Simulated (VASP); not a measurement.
A run of VASP 6.6.1:

Contents of INCAR:

```
ALGO = Normal ; EDIFF = 1E-7
EDIFFG = -0.01 ; ENCUT = 500
GGA = PE ; GGA_COMPAT = F
IBRION = 2 ; ISIF = 4
ISMEAR = 0 ; LASPH = T
LCHARG = F ; LMAXMIX = 6
LREAL = F ; LWAVE = F
NELM = 200 ; NELMIN = 4
NSW = 50 ; PREC = Accurate
SIGMA = 0.1
```

The input KPOINTS:

```
k-points
0
Gamma
  6 6 10
```

POSCAR

```
Er4Br
1.0
    3.9433737784     -5.2382496584      0.0000000000
    3.9433737784      5.2382496584      0.0000000000
    0.0000000000      0.0000000000      3.5079449526
Er Br
4 1
Direct
    0.7696315901      0.2303684099      0.5000000000
    0.2047409042      0.2047409042      0.0000000000
    0.7952590958      0.7952590958      0.0000000000
    0.2303684099      0.7696315901      0.5000000000
    0.5000000000      0.5000000000      0.5000000000
```

Potentials or basis: VASP PAW PBE potentials, release 64 (Er_3, Br), 4f in core.

The run is started by

```bash
$ cat potpaw_PBE.64/Er_3/POTCAR potpaw_PBE.64/Br/POTCAR > POTCAR
$ mpirun -np 1 vasp_std > vasp.out
```

Hardware: 1 thread of Intel(R) Xeon(R) Platinum 8375C CPU @ 2.90GHz (Ice Lake), on a shared host.

How long does it take, and how much memory?

Run time: 11 min on 1 thread of Intel(R) Xeon(R) Platinum 8375C CPU @ 2.90GHz (Ice Lake), on a shared host, peak memory 0.41 GiB. Counts: scf iterations 48, k points 78, ion steps 6.
